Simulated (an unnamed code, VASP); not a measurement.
CoO: VASP beside the unnamed code

```xyz
4
Lattice="3.1913 0.0000 0.0000 -1.5957 2.7638 0.0000 0.0000 0.0000 5.1835" Properties=species:S:1:pos:R:3 pbc="T T T"
Co    0.0000    0.0000    0.0088
Co    0.0000    1.8425    2.6006
O     0.0000    0.0000    1.9350
O     0.0000    1.8425    4.5268
```

Alike in both runs: task single point; functional PBE; k mesh 12 × 12 × 6; occupations gaussian, width 0.02 eV; collinear spin; Hubbard terms Co d U = 3.32 eV.

```csv
,VASP,unnamed code
version,VASP 6.6.1,unnamed code
potentials or method,"VASP PAW PBE potentials, release 64 (Co, O)","scalar-relativistic, plane waves, PAW"
plane-wave cutoff (eV),520,420
valence electrons in the cell,30,46
```

The unnamed code gave:

- gap on the k mesh at the Fermi level (eV): 1.13
- least direct gap on the mesh (eV): 1.22
- pressure (GPa): 12.0
- traceless stress, the component that is largest in VASP (GPa): 0.04
- rms of the force components (eV/Å): 0.001
- net moment per atom (μB): 0.00
- size of the moment on the site where the two differ most (μB): 2.37

Q: Estimate VASP's values.

A: gap on the k mesh at the Fermi level (eV): 1.21; least direct gap on the mesh (eV): 1.31; pressure (GPa): 9.7; traceless stress, the component that is largest in VASP (GPa): -0.12; rms of the force components (eV/Å): 0.010; net moment per atom (μB): 0.00; size of the moment on the site where the two differ most (μB): 2.62.

Site moments also hang on the region over which each program counts them. The programs project onto different local orbitals, so the same U acts differently, and such runs can settle in different states. Atom by atom the forces differ by 0.009 eV/Å (rms over components). VASP's potentials hold 30 valence electrons a cell and the unnamed code's 46, so a difference there can come from the potentials and not from the codes. The unnamed code's warnings: stability check not made.

Time and hardware:

- unnamed code: 55 s of wall time on 1 thread of an Intel Xeon 6975P-C (Granite Rapids), started by `dft run input.yaml --threads 1 --pin off --max-ram 2560MiB --backend cpu --events-out ev --progress --plain --runs-dir out`.

Each run was timed once on a host shared with other jobs, which can slow it. A run may also have computed things that aren't shown. The unnamed code was a development build.
